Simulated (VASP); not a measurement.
Runs of VASP 6.6.1 on CsH. The structure is that of space group Pm-3m (No. 221), or close to it. The cells are those of the table. 

```csv
cell,gap on the mesh (eV),pressure (GPa)
"a = 3.780, b = 3.780, c = 3.813 Å, 2 atoms",3.10,(b)
"a = 3.857, b = 3.857, c = 3.816 Å, 2 atoms",3.13,-0.2
"a = 3.799, b = 3.799, c = 3.830 Å, 2 atoms",(a),0.1
"a = 3.895, b = 3.895, c = 3.773 Å, 2 atoms",3.08,-0.3
"a = 3.742, b = 3.742, c = 3.812 Å, 2 atoms",3.04,0.7
"a = 3.895, b = 3.895, c = 3.818 Å, 2 atoms",3.09,-0.5
"a = 3.742, b = 3.742, c = 3.864 Å, 2 atoms",2.98,0.5
"a = 3.780, b = 3.780, c = 3.841 Å, 2 atoms",3.07,0.2
```

Alike in all rows: task single point; level r2SCAN; potentials or basis VASP PAW PBE potentials, release 64 (Cs_sv, H); no spin polarisation; k mesh 6 × 6 × 6; cutoff (eV) 550; smearing gaussian 0.01 eV.

Problem. Estimate the missing entries.

Solution. (a) 3.11; (b) 0.3.

Caveats: the PAW data sets were made with another functional, which shifts forces and pressure a little; spin-orbit coupling is left out, which moves the levels of the heavy elements.

A k mesh can miss the band edges, and the runs leave out spin-orbit coupling on Cs.

Timing: 8 timed runs behind this (r2SCAN single point; inputs of 2 atoms) took 55 s to 4 min of wall time each (median 1.7 min), on one MPI rank of Intel Xeon (Emerald Rapids) or Intel Xeon 8481C. Launch command: `mpirun -np 1 vasp_std > vasp.out`. The hosts were shared with other jobs.
